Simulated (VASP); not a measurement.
Pt:

```
CELL_PARAMETERS angstrom
2.76067 0.00000 0.00000
-1.38033 2.39081 0.00000
0.00000 0.00000 4.79213
ATOMIC_POSITIONS crystal
Pt 0.66667 0.33333 0.75000
Pt 0.33333 0.66667 0.25000
```

This isn't the form of Pt at room conditions, which is fcc.

```yaml
Program: VASP 6.6.1
Task: relaxation of cell and atoms
Functional: PBEsol
Potentials_or_basis: VASP PAW PBE potentials, release 64 (Pt)
Cutoff: 500 eV
k_mesh: 12 × 12 × 6
Occupations: fermi-dirac, width 0.15 eV
Spin: no spin polarisation
```

At the start: pressure -10.4 GPa; volume 15.81 Å³/atom.

Problem. How do energy, volume and symmetry change on relaxing?

Solution. Over 9 steps the energy falls by 23.7 meV/atom and the volume is 15.15 Å³/atom (-4.2 %); space group P6_3/mmc (No. 194, to 0.1 Å) before and after.

Step by step:
```csv
step,energy change (eV),largest force (eV/Å),pressure (GPa),volume (Å³)
1,0.0000,0.0000,-10.43,31.63
2,0.3205,0.0000,41.75,27.15
3,-0.0449,0.0000,-0.38,30.37
4,-0.0450,0.0000,0.02,30.33
5,-0.0450,0.0000,0.26,30.30
6,-0.0473,0.0000,0.26,30.28
7,-0.0474,0.0000,0.27,30.28
8,-0.0473,0.0000,-0.65,30.38
9,-0.0474,0.0000,0.01,30.30
```

Final structure:
```xyz
2
Lattice="2.7363 0.0000 0.0000 -1.3681 2.3697 0.0000 0.0000 0.0000 4.6736" Properties=species:S:1:pos:R:3 pbc="T T T"
Pt    1.3681    0.7899    3.5052
Pt    0.0000    1.5798    1.1684
```

Caveat: the PAW data sets were made with another functional, which shifts forces and pressure a little.

Run time: the PBEsol cell relaxation behind this (2 atoms in its input) took 3.6 min of wall time on one MPI rank of Intel Xeon (Emerald Rapids). Launch command: `mpirun -np 1 vasp_std > vasp.out`. The host was shared with other jobs, which can slow a run.
